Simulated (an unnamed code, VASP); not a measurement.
Ir in VASP and in the unnamed code

The input INCAR:

```
PREC     = Accurate       # precision mode
ENCUT    = 560            # plane-wave cutoff, eV
EDIFF    = 1E-6           # SCF threshold, eV
ISMEAR   = 0              # smearing method
SIGMA    = 0.15           # smearing width, eV
LREAL    = False          # projectors in reciprocal space
LASPH    = True           # aspherical terms in the spheres
NELM     = 120            # most SCF steps
ALGO     = Normal         # electronic algorithm
ISIF     = 2              # what is computed and relaxed
LWAVE    = False          # write WAVECAR
LCHARG   = False          # write CHGCAR
GGA      = PS             # functional
NBANDS   = 14             # bands
GGA_COMPAT= False
```

Contents of KPOINTS:

```
Automatic mesh
0
Gamma
  22 22 22
```

POSCAR

```
Ir
1.0
    0.0000000000      1.8909045000      1.9197000000
    1.9197000000      0.0000000000      1.9197000000
    1.9197000000      1.8909045000      0.0000000000
Ir
1
Direct
    0.0000000000      0.0000000000      0.0000000000
```

Input for the unnamed code:

```yaml
crystal:
  lattice:
    - [0.0, 1.8909045, 1.9197]
    - [1.9197, 0.0, 1.9197]
    - [1.9197, 1.8909045, 0.0]
  atoms:
    - { symbol: Ir, position: [0.0, 0.0, 0.0] }
basis:
  ecutwfc: 420
kpoints:
  mp_grid: { grid: [22, 22, 22] }
hamiltonian:
  xc: pbesol
scf:
  occupations: { method: gaussian, width: 0.15 }
output:
  forces: true
  stress: true
  eigenvalues: true
```

Change from the starting cell: strain -0.0150 x Voigt [0, 1, 0, 0, 0, 0], atoms carried along.

Alike in both runs: task single point; functional PBEsol; k mesh 22 × 22 × 22; occupations gaussian, width 0.15 eV; no spin polarisation.

|  | VASP | unnamed code |
| --- | --- | --- |
| version | VASP 6.6.1 | unnamed code |
| potentials or method | VASP PAW PBE potentials, release 64 (Ir_sv_GW) | scalar-relativistic, plane waves, PAW |
| plane-wave cutoff (eV) | 560 | 420 |
| valence electrons in the cell | 17 | 17 |

|  | VASP | unnamed code | unnamed code less VASP |
| --- | --- | --- | --- |
| gap on the k mesh at the Fermi level (eV) | none | none | - |
| pressure (GPa) | 1.4 | 3.3 | +1.93 |
| traceless stress, the component that is largest in VASP (GPa) | 3.87 | 3.89 | +0.013 |

VASP's potentials were made for PBE, not for PBEsol. A gap of «none» marks a metal or a gap that the smearing closes.

Neither program's run includes spin-orbit coupling.

Time and hardware:

- unnamed code: 7.5 s of wall time on 1 thread of an Intel Xeon Platinum 8259CL (Skylake/Cascade Lake), started by `dft run input.yaml --threads 1 --pin off --max-ram 2560MiB --backend cpu --events-out ev --progress --plain --runs-dir out`.

Each run was timed once on a host shared with other jobs, which can slow it. A time includes anything else that the run computed. The unnamed code was a development build. These times show the scale of the cost.
